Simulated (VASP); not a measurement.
# Sc3NbO2: single point with PBE

Crystal: Sc3NbO2.

```xyz
6
Lattice="6.1026 0.0000 0.0000 -3.0513 5.2850 0.0000 0.0000 0.0000 2.7553" Properties=species:S:1:pos:R:3 pbc="T T T"
Sc    1.5257    2.6425    1.3776
Sc    3.0513    0.0000    1.3776
Sc   -1.5257    2.6425    1.3776
Nb    0.0000    0.0000    0.0000
O     3.0513    1.7617    0.0000
O     0.0000    3.5233    0.0000
```

The cell was generated, and may not be a known phase.

```yaml
Program: VASP 6.6.1
Task: single point
Functional: PBE
Potentials_or_basis: VASP PAW PBE potentials, release 64 (Sc_sv, Nb_sv, O)
Cutoff: 520 eV
k_mesh: 6 × 6 × 4
Occupations: gaussian, width 0.1 eV
Spin: collinear spin, zero start
Starting_moments: "[0.0, 0.0, 0.0, 0.0, 0.0, 0.0] μB"
Dipole_correction: no
Further_INCAR_settings: ALGO = Normal; EDIFF = 1e-07; NBANDS = 42
```

```
Pressure                                              : 0.7 GPa
Band gap on the k mesh                                : zero (filled and empty bands overlap)
Net moment                                            : 0.00 μB per cell
Valence electrons inside the program's atomic spheres : Sc 9.57; Nb 10.64; O 5.04
```

Stress tensor (GPa, compression positive):
```
0.81 0.00 0.00
0.00 0.81 0.00
0.00 0.00 0.44
```

Levels at points of the mesh, in eV from the Fermi level:
Spin up:
| k point | band 26 | band 27 | band 28 | band 29 | band 30 | band 31 | band 32 | band 33 |
| --- | --- | --- | --- | --- | --- | --- | --- | --- |
| (0.00, 0.00, 0.00) | -1.92 | -1.03 | -1.03 | -0.62 | 0.07 | 0.07 | 1.35 | 1.35 |
| (0.50, 0.00, 0.00) | -1.42 | -1.39 | -0.75 | -0.55 | -0.26 | -0.15 | 0.50 | 0.68 |
| (0.00, 0.00, 0.50) | -1.51 | -0.35 | -0.04 | -0.04 | 0.46 | 0.48 | 0.48 | 1.44 |
| (0.50, 0.00, 0.50) | -1.85 | -0.82 | -0.14 | 0.57 | 0.82 | 0.98 | 1.10 | 1.82 |
Spin down:
```
           k point  band 27  band 28  band 29  band 30  band 31  band 32
(0.00, 0.00, 0.00)    -1.03    -1.03    -0.62     0.07     0.07     1.35
(0.50, 0.00, 0.00)    -1.39    -0.75    -0.55    -0.26    -0.15     0.50
(0.00, 0.00, 0.50)    -0.35    -0.04    -0.04     0.46     0.48     0.48
(0.50, 0.00, 0.50)    -0.82    -0.14     0.57     0.82     0.98     1.10
```

Wall time 3.2 min on 1 thread of Intel Xeon 8481C, with other jobs on the host, peak memory 0.31 GiB.

Caveat: the k points lie up to 0.57 Å⁻¹ apart, too coarse for converged energies and pressures of a metal.
